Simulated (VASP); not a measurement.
Wanted: the native input for a VASP 6.6.1 run.

| Item | Value |
| --- | --- |
| Task | single point |
| Functional | PBEsol |
| Potentials or basis | VASP PAW PBE potentials, release 64 (Al, Cu) |
| Cutoff | 520 eV |
| k mesh | 12 × 12 × 4 |
| Occupations | gaussian, width 0.15 eV |
| Spin | no spin polarisation |
| Dipole correction | no |
| Further INCAR settings | ALGO = Fast; EDIFF = 1e-07; NBANDS = 46 |

The structure of Al2Cu lies in POSCAR:

```
Al2Cu
1.0
   -2.0246315446     -2.0246315446     -2.8630136682
   -2.0246315446     -2.0246315446      2.8630136682
   -8.0985261782      8.0985261782      0.0000000000
Al Cu
8 4
Direct
    0.0000000000      0.5000000000      0.3750000000
    0.5000000000      0.0000000000      0.1250000000
    0.0000000000      0.5000000000      0.8750000000
    0.5000000000      0.0000000000      0.6250000000
    0.0000000000      0.5000000000      0.1250000000
    0.5000000000      0.0000000000      0.8750000000
    0.0000000000      0.5000000000      0.6250000000
    0.5000000000      0.0000000000      0.3750000000
    0.0000000000      0.0000000000      0.2500000000
    0.5000000000      0.5000000000      0.0000000000
    0.0000000000      0.0000000000      0.7500000000
    0.5000000000      0.5000000000      0.5000000000
```

These files were run (other wordings do the same):

INCAR

```
PREC = Accurate
ENCUT = 520
EDIFF = 1E-7
ISMEAR = 0
SIGMA = 0.15
LREAL = F
LASPH = T
NELM = 60
ALGO = Fast
ISIF = 2
LWAVE = F
LCHARG = F
GGA = PS
NBANDS = 46
```

KPOINTS

```
regular mesh
0
Gamma
  12 12 4
```

Potentials or basis: VASP PAW PBE potentials, release 64 (Al, Cu).

Launch:

```console
$ cat potpaw_PBE.64/Al/POTCAR potpaw_PBE.64/Cu/POTCAR > POTCAR
$ mpirun -np 1 vasp_std > vasp.out
```

It gave:

The pressure is 0.3 GPa and the band gap on the k mesh is zero (bands 34 and 35 overlap by 3.56 eV).

Caveat: the PAW data sets were made with another functional, which shifts forces and pressure a little.

Run time: 67 min on 1 thread of Intel Xeon 8259CL, with other jobs on the host, peak memory 0.85 GiB.
